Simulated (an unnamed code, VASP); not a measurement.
# MgS in VASP and in the unnamed code

```
Mg S
1.0
     6.98516    0.00000    0.00000
     0.00000    6.98516    0.00000
     0.00000    0.00000    6.98516
Mg S
6 6
Direct
  0.50000 0.00000 0.75000
  0.75000 0.50000 0.00000
  0.00000 0.75000 0.50000
  0.50000 0.00000 0.25000
  0.25000 0.50000 0.00000
  0.00000 0.25000 0.50000
  0.00000 0.50000 0.75000
  0.75000 0.00000 0.50000
  0.50000 0.75000 0.00000
  0.00000 0.50000 0.25000
  0.25000 0.00000 0.50000
  0.50000 0.25000 0.00000
```

Alike in both runs: functional PBE; k mesh 4 × 4 × 4; occupations gaussian, width 0.02 eV; no spin polarisation.

The unnamed code relaxed the structure, and its values are those at the end. VASP's run is a single point on that final structure, the one shown.

```csv
,VASP,unnamed code
version,VASP 6.6.1,unnamed code
potentials or method,"VASP PAW PBE potentials, release 64 (Mg, S)","scalar-relativistic, plane waves, PAW"
plane-wave cutoff (eV),520,420
valence electrons in the cell,48,96
```

|  | VASP | unnamed code | unnamed code less VASP |
| --- | --- | --- | --- |
| gap on the k mesh at the Fermi level (eV) | 3.04 | 3.05 | +0.007 |
| least direct gap on the mesh (eV) | 3.04 | 3.05 | +0.007 |
| pressure (GPa) | -0.1 | 0.0 | +0.12 |

VASP's potentials hold 48 valence electrons a cell and the unnamed code's 96, so a difference there can come from the potentials and not from the codes.

Cost of the runs:

- unnamed code: 53 s of wall time on 1 thread of an Arm Neoverse V1, started by `dft run input.yaml --threads 1 --pin off --max-ram 2560MiB --backend cpu --events-out ev --progress --plain --runs-dir out`.

Each time is that of a single run on a shared host, so it is rough. The unnamed code's time covers its whole relaxation, of 4 steps. The unnamed code was a development build.
